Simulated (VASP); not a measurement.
# LiF (P6_3/mmc) in VASP: a series of runs

LiF is run at these levels: PBE, r2SCAN; tasks: single point.

Program: VASP 6.6.1. These are calculated values, not measurements. Logs are shortened: lines on timing, memory, paths and dates and some standing lists are left out, and cuts for length are marked.

### 1 The cell of the first run

Symmetry: P6_3/mmc, No. 194, hexagonal system. The conventional cell has a = 3.364 Å, b = 3.364 Å, c = 3.935 Å, α = 90.00°, β = 90.00°, γ = 120.00°. Li (site symmetry -6m2) has 5 F at 1.94 to 1.97 Å within 2.6 Å. Within 2.6 Å of F (site symmetry -6m2) lie 5 Li at 1.94 to 1.97 Å.

### 2 Single point, PBE (epitaxial xy strain +2.5%)

INCAR

```
PREC = Accurate
ENCUT = 520
EDIFF = 1E-7
ISMEAR = -1
SIGMA = 0.02
LREAL = F
LASPH = T
NELM = 100
ALGO = Normal
ISIF = 2
LWAVE = F
LCHARG = F
GGA = PE
NBANDS = 18
```

KPOINTS

```
regular mesh
0
Gamma
  12 12 6
```

POSCAR

```
LiF
1.0
    3.3637219212      0.0000000000      0.0000000000
   -1.6818609606      2.9130686350      0.0000000000
    0.0000000000      0.0000000000      3.9348264777
Li F
2 2
Direct
    0.3333333333      0.6666666667      0.2500000000
    0.6666666667      0.3333333333      0.7500000000
    0.6666666667      0.3333333333      0.2500000000
    0.3333333333      0.6666666667      0.7500000000
```

Potentials or basis: VASP PAW PBE potentials, release 64 (Li_sv, F).

Started as:

```sh
> cat potpaw_PBE.64/Li_sv/POTCAR potpaw_PBE.64/F/POTCAR > POTCAR
> mpirun -np 1 vasp_std > vasp.out
```

OUTCAR:

```text
PREC = Accurate
   ENCUT = 520
   EDIFF = 1E-7
   ISMEAR = -1
   LREAL = F
   LASPH = T
   NELM = 100
   ISIF = 2
   GGA = PE

 ion  position               nearest neighbor table
   1  0.333  0.667  0.250-   3 1.94   3 1.94   3 1.94   4 1.97   4 1.97
   2  0.667  0.333  0.750-   4 1.94   4 1.94   4 1.94   3 1.97   3 1.97
   3  0.667  0.333  0.250-   1 1.94   1 1.94   1 1.94   2 1.97   2 1.97
   4  0.333  0.667  0.750-   2 1.94   2 1.94   2 1.94   1 1.97   1 1.97

  LATTYP: Found a hexagonal cell.
 ALAT       =     3.3637219212
 C/A-ratio  =     1.1697835225

  Lattice vectors:

 A1 = (   3.3637219212,   0.0000000000,   0.0000000000)
 A2 = (  -1.6818609606,   2.9130686350,   0.0000000000)
 A3 = (   0.0000000000,   0.0000000000,   3.9348264777)

Analysis of symmetry for initial positions (statically):
=====================================================================
 Subroutine PRICEL returns:
 Original cell was already a primitive cell.

 Routine SETGRP: Setting up the symmetry group for a
 hexagonal supercell.

 Subroutine GETGRP returns: Found 24 space group operations
 (whereof 12 operations were pure point group operations)
 out of a pool of 24 trial point group operations.

The static configuration has the point symmetry D_3d.
 The point group associated with its full space group is D_6h.

Analysis of symmetry for dynamics (positions and initial velocities):
=====================================================================
 Subroutine PRICEL returns:
 Original cell was already a primitive cell.

 Routine SETGRP: Setting up the symmetry group for a
 hexagonal supercell.

 Subroutine GETGRP returns: Found 24 space group operations
 (whereof 12 operations were pure point group operations)
 out of a pool of 24 trial point group operations.

The dynamic configuration has the point symmetry D_3d.
 The point group associated with its full space group is D_6h.

 Subroutine INISYM returns: Found 24 space group operations
 (whereof 12 operations are pure point group operations),
 and found     1 'primitive' translations

----------------------------------------------------------------------------------------

                                     Primitive cell

  volume of cell :      38.5564

  direct lattice vectors                    reciprocal lattice vectors
     3.363721921  0.000000000  0.000000000     0.297289735  0.171640309  0.000000000
    -1.681860961  2.913068635  0.000000000     0.000000000  0.343280618  0.000000000
     0.000000000  0.000000000  3.934826478     0.000000000  0.000000000  0.254140813

  length of vectors
     3.363721921  3.363721921  3.934826478     0.343280618  0.343280618  0.254140813

  position of ions in fractional coordinates (direct lattice)
     0.333333333  0.666666667  0.250000000
     0.666666667  0.333333333  0.750000000
     0.666666667  0.333333333  0.250000000
     0.333333333  0.666666667  0.750000000

  ion indices of the primitive-cell ions
   primitive index   ion index
                 1           1
                 2           2
                 3           3
                 4           4

----------------------------------------------------------------------------------------

 KPOINTS: regular mesh

Automatic generation of k-mesh.
 Grid dimensions read from file:
 generate k-points for:   12   12    6

 Generating k-lattice:

  Cartesian coordinates                     Fractional coordinates (reciprocal lattice)
     0.024774145  0.014303359  0.000000000     0.083333333 -0.000000000  0.000000000
     0.000000000  0.028606718  0.000000000     0.000000000  0.083333333  0.000000000
     0.000000000  0.000000000  0.042356802     0.000000000  0.000000000  0.166666667

  Length of vectors
     0.028606718  0.028606718  0.042356802

  Shift w.r.t. Gamma in fractional coordinates (k-lattice)
     0.000000000  0.000000000  0.000000000

 Subroutine IBZKPT returns following result:
 ===========================================

 Found     76 irreducible k-points:

 Following reciprocal coordinates:
            Coordinates               Weight
  0.000000  0.000000  0.000000      1.000000
  0.083333 -0.000000  0.000000      6.000000
  0.166667 -0.000000  0.000000      6.000000
  0.250000 -0.000000  0.000000      6.000000
  0.333333 -0.000000  0.000000      6.000000
  0.416667 -0.000000  0.000000      6.000000
[... 16 lines left out ...]
  0.250000 -0.000000  0.166667     12.000000
  0.333333 -0.000000  0.166667     12.000000
 [... further k-points ...]
   k-points           NKPTS =     76   k-points in BZ     NKDIM =     76   number of bands    NBANDS=     18
   number of dos      NEDOS =    301   number of ions     NIONS =      4
   total plane-waves  NPLWV =  23520
   dimension x,y,z NGX =    28 NGY =   28 NGZ =   30
   dimension x,y,z NGXF=    56 NGYF=   56 NGZF=   60
   ions per type =               2   2
   NGX,Y,Z   is equivalent  to a cutoff of  13.84, 13.84, 12.67 a.u.
   NGXF,Y,Z  is equivalent  to a cutoff of  27.68, 27.68, 25.35 a.u.
 SYSTEM =  unknown system
   PREC   = accura    normal or accurate (medium, high low for compatibility)
   ISTART =      0    job   : 0-new  1-cont  2-samecut
   ICHARG =      2    charge: 1-file 2-atom 10-const
   ISPIN  =      1    spin polarized calculation?
   LNONCOLLINEAR =      F non collinear calculations
   LSORBIT =      F    spin-orbit coupling
   LASPH  =      T    aspherical Exc in radial PAW
   ENCUT  =  520.0 eV  38.22 Ry    6.18 a.u.   6.25  6.25  7.32*2*pi/ulx,y,z
   NELM   =    100;   NELMIN=  2; NELMDL= -5     # of ELM steps
   EDIFF  = 0.1E-06   stopping-criterion for ELM
   LREAL  =      F    real-space projection
   EDIFFG = 0.1E-05   stopping-criterion for IOM
   NSW    =      0    number of steps for IOM
   IBRION =     -1    ionic relax: 0-MD 1-quasi-New 2-CG
   NFREE  =      0    steps in history (QN), initial steepest desc. (CG)
   ISIF   =      2    stress and relaxation
   ISYM   =      2    0-nonsym 1-usesym 2-fastsym
   POTIM  = 0.5000    time-step for ionic-motion
   TEBEG  =    0.0;   TEEND  =   0.0 temperature during run
   PSTRESS=    0.0 pullay stress
   NELECT =      20.0000    total number of electrons
   NUPDOWN=      -1.0000    fix difference up-down
   EMIN   =  10.00;   EMAX   =-10.00  energy-range for DOS
   EFERMI =   0.00;   METHOD = LEGACY
   ISMEAR =    -1;   SIGMA  =   0.02  broadening in eV -4-tet -1-fermi 0-gaus
   EFERMI_NEDOS =   21; number of points for ismear=-14 and -15
   IALGO  =     38    algorithm
   IMIX   =      4    mixing-type and parameters
     AMIX     =   0.40;   BMIX     =  1.00
     AMIX_MAG =   1.60;   BMIX_MAG =  1.00
  volume/ion in A,a.u.               =       9.64        65.05
  Fermi-wavevector in a.u.,A,eV,Ry     =   1.315384  2.485716 23.541293  1.730236
  Thomas-Fermi vector in A             =   2.445571
   LORBIT       =      0    0 simple, 1 ext, 2 COOP (PROOUT), +10 PAW based schemes
   GGA     = PE    functional components
   LHFCALC =     F    Hartree Fock is set to
   AEXX    =    0.0000 exact exchange contribution
   IVDW    =     0    specifies the selected vdW correction
   LEPSILON=     F    determine dielectric tensor
   LRPA    =     F    only Hartree local field effects (RPA)
 non-spin polarized calculation
  energy-cutoff  :      520.00
  volume of cell :       38.56
 maximum number of plane-waves:      1052
 NGX is ok and might be reduce to    28
   NGX = 13   NGY = 13   NGZ = 15

 number of electron      19.9999993 magnetization

 Free energy of the ion-electron system (eV)
  ---------------------------------------------------
  ext. energy  EPLUGINS =         0.00000000
  ---------------------------------------------------
  free energy    TOTEN  =       -19.27009206 eV

  energy without entropy =      -19.27009206  energy(sigma->0) =      -19.27009206

 E-fermi :  -1.5210     XC(G=0):  -8.9749

 val. band max:       -2.0346212532   @ k =   0.0000   0.0000   0.0000
 cond. band min:       5.6621029888   @ k =   0.0000   0.0000   0.0000
 fundamental gap:      7.6967242420
 Fermi energy:        -1.5210342834

 k-point     1 :       0.0000    0.0000    0.0000
  band No.  band energies     occupation
      1     -42.8632      2.00000
      2     -42.7855      2.00000
      3     -21.8054      2.00000
      4     -21.1518      2.00000
      5      -4.7186      2.00000
      6      -3.2329      2.00000
[... 10 lines left out ...]
     17      15.7790      0.00000
     18      21.7781      0.00000

 k-point     2 :       0.0833   -0.0000    0.0000
  band No.  band energies     occupation
      1     -42.8615      2.00000
      2     -42.7861      2.00000
      3     -21.7951      2.00000
      4     -21.1615      2.00000
      5      -4.6738      2.00000
      6      -3.2778      2.00000
[... 10 lines left out ...]
     17      16.0075      0.00000
     18      20.6951      0.00000

 k-point     3 :       0.1667   -0.0000    0.0000
  band No.  band energies     occupation
      1     -42.8564      2.00000
      2     -42.7879      2.00000
      3     -21.7653      2.00000
      4     -21.1901      2.00000
      5      -4.5439      2.00000
      6      -3.3910      2.00000
[... 10 lines left out ...]
     17      16.4467      0.00000
     18      19.0999      0.00000

 k-point     4 :       0.2500   -0.0000    0.0000
  band No.  band energies     occupation
      1     -42.8487      2.00000
      2     -42.7909      2.00000
      3     -21.7184      2.00000
      4     -21.2341      2.00000
      5      -4.3425      2.00000
      6      -3.5947      2.00000
[... 375 lines left out ...]
      4     -21.2409      2.00000
      5      -4.3882      2.00000
      6      -3.3211      2.00000
[... 10 lines left out ...]
     17      16.2563      0.00000
     18      18.7262      0.00000

 k-point    23 :       0.2500   -0.0000    0.1667
  band No.  band energies     occupation
      1     -42.8444      2.00000
      2     -42.7944      2.00000
      3     -21.6958      2.00000
      4     -21.2778      2.00000
      5      -4.2694      2.00000
      6      -3.4533      2.00000
[... 10 lines left out ...]
     17      16.6489      0.00000
     18      17.6295      0.00000

 k-point    24 :       0.3333   -0.0000    0.1667
  band No.  band energies     occupation
      1     -42.8364      2.00000
      2     -42.7977      2.00000
      3     -21.6449      2.00000
      4     -21.3239      2.00000
      5      -4.1881      2.00000
      6      -3.5722      2.00000
[... 10 lines left out ...]
     17      16.9574      0.00000
     18      17.1223      0.00000

 [... further k-points ...]

------------------------ aborting loop because EDIFF is reached ----------------------------------------

  FORCE on cell =-STRESS in cart. coord.  units (eV):
  Direction    XX          YY          ZZ          XY          YZ          ZX
  --------------------------------------------------------------------------------------
  -------------------------------------------------------------------------------------
  Total        0.0184818      0.0184818      0.7613739     -0.0000000      0.0000000      0.0000000
  in kB        0.7679958      0.7679958     31.6382318     -0.0000000      0.0000000      0.0000000
  external PRESSURE =      11.0580744 kB  Pullay stress =       0.0000000 kB

 VOLUME and BASIS-vectors are now :
 -----------------------------------------------------------------------------
  energy-cutoff  :      520.00
  volume of cell :       38.56
      direct lattice vectors                 reciprocal lattice vectors
     3.363721921  0.000000000  0.000000000     0.297289735  0.171640309  0.000000000
    -1.681860961  2.913068635  0.000000000     0.000000000  0.343280618  0.000000000
     0.000000000  0.000000000  3.934826478     0.000000000  0.000000000  0.254140813

 POSITION                                       TOTAL-FORCE (eV/Angst)
 -----------------------------------------------------------------------------------
     -0.00000      1.94205      0.98371         0.000000     -0.000000      0.000000
      1.68186      0.97102      2.95112        -0.000000      0.000000      0.000000
      1.68186      0.97102      0.98371        -0.000000      0.000000      0.000000
     -0.00000      1.94205      2.95112         0.000000      0.000000      0.000000
 -----------------------------------------------------------------------------------
    total drift:                               -0.000000      0.000000      0.000000

  FREE ENERGIE OF THE ION-ELECTRON SYSTEM (eV)
  ---------------------------------------------------
  free  energy   TOTEN  =       -19.2700920569 eV

  energy  without entropy=      -19.2700920569  energy(sigma->0) =      -19.27009206
```

Wall time 33 s (1 thread of Intel Xeon Platinum 8488C (Sapphire Rapids), shared host); peak memory 0.18 GiB.

What came out:

```yaml
Free_energy: -19.2701 eV
Band_gap_on_the_k_mesh: 7.70 eV
```

Levels at points of the mesh, in eV from the valence-band top:
| k point | band 7 | band 8 | band 9 | band 10 | band 11 | band 12 | band 13 | band 14 |
| --- | --- | --- | --- | --- | --- | --- | --- | --- |
| (0.00, 0.00, 0.00) | -1.20 | -0.35 | -0.35 | 0.00 | 7.70 | 15.10 | 16.30 | 16.30 |
| (0.50, 0.00, 0.00) | -1.70 | -0.85 | -0.85 | -0.30 | 10.28 | 13.33 | 15.50 | 17.06 |
| (0.00, 0.00, 0.50) | -0.76 | -0.76 | -0.76 | -0.76 | 10.29 | 10.29 | 16.46 | 16.46 |
| (0.50, 0.00, 0.50) | -1.04 | -1.04 | -0.27 | -0.27 | 10.91 | 10.91 | 15.64 | 15.64 |

Caveat: the cell differs from its parent crystal (epitaxial xy strain +2.5%); the cutoff is under 1.25 times the usual one of these potentials, so pressure, stress and relaxed cells hold a basis-set (Pulay) error. A k mesh can miss the band edges.

[end of part 1 of 2]
